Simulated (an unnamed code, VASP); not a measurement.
One calculation of BaF2, two programs

```
Ba F
1.0
     0.00000    3.10005    3.10005
     3.10005    0.00000    3.10005
     3.10005    3.10005    0.00000
Ba F
1 2
Direct
  0.00000 0.00000 0.00000
  0.25000 0.25000 0.25000
  0.75000 0.75000 0.75000
```

Alike in both runs: task single point; functional r2SCANh; k mesh 4 × 4 × 4; occupations gaussian, width 0.05 eV; no spin polarisation.

|  | VASP | unnamed code |
| --- | --- | --- |
| version | VASP 6.6.1 | unnamed code |
| potentials or method | VASP PAW PBE potentials, release 64 (Ba_sv, F) | scalar-relativistic, plane waves, PAW |
| plane-wave cutoff (eV) | 580 | 500 |
| valence electrons in the cell | 24 | 24 |

The unnamed code gave:

| Quantity | Value |
| --- | --- |
| gap on the k mesh at the Fermi level (eV) | 8.37 |
| least direct gap on the mesh (eV) | 8.48 |
| pressure (GPa) | -0.4 |

**Question.** Which values does VASP return?

**Answer.** gap on the k mesh at the Fermi level (eV): 8.30; least direct gap on the mesh (eV): 8.39; pressure (GPa): 0.5.

VASP's potentials were made for PBE, not for r2SCANh. With one functional, cell and mesh, what is left measures potentials, basis and numerics. The unnamed code's warnings: stress exchange threshold loose, stress scf threshold loose.

The k mesh is coarse, so the values compare programs but aren't converged. Neither program's run includes spin-orbit coupling.

Cost of the runs:

- unnamed code: 9.1 s of wall time on 4 threads of an Arm Neoverse V1, started by `dft run input.yaml --threads 4 --pin off --max-ram 8192MiB --backend cpu --events-out ev --progress --plain --runs-dir out`.

Each time is that of a single run on a shared host, so it is rough. A time includes anything else that the run computed. The unnamed code was a development build.
